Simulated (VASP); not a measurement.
HfO2:

```xyz
3
Lattice="0.0000 2.5575 2.5575 2.5575 0.0000 2.5575 2.5575 2.5575 0.0000" Properties=species:S:1:pos:R:3 pbc="T T T"
Hf    0.0000    0.0000    0.0000
O     1.2788    1.2788    1.2788
O     3.8363    3.8363    3.8363
```

Program: VASP 6.6.1. Alike in all runs: task single point; potentials or basis VASP PAW PBE potentials, release 64 (Hf_pv, O); no spin polarisation; cell as given; k mesh 4 × 4 × 4; smearing gaussian 0.01 eV.

**Question.** Order these runs on this cell by their band gap on the k mesh, lowest first.
A. level r2SCAN; cutoff (eV) 660
B. level PBE; cutoff (eV) 600
C. level HSE06; cutoff (eV) 520; grid for exact exchange (PRECFOCK) Normal; share of exact exchange 0.25; screening parameter 0.2079 1/Å

**Answer.** B (3.73 eV), A (4.22 eV), C (5.26 eV).

Caveats: all runs use coarse meshes; spin-orbit coupling is left out, which moves the levels of the heavy elements.

A k mesh can miss the band edges.

Wall time of the runs with 3 atoms in the input: PBE single point, 9.3 s; r2SCAN single point, 44 s; HSE06 single point, 9 min. They ran on one MPI rank of Intel Xeon (Emerald Rapids). Each time covers all that its run computed. The hosts were shared, so the times are rough.
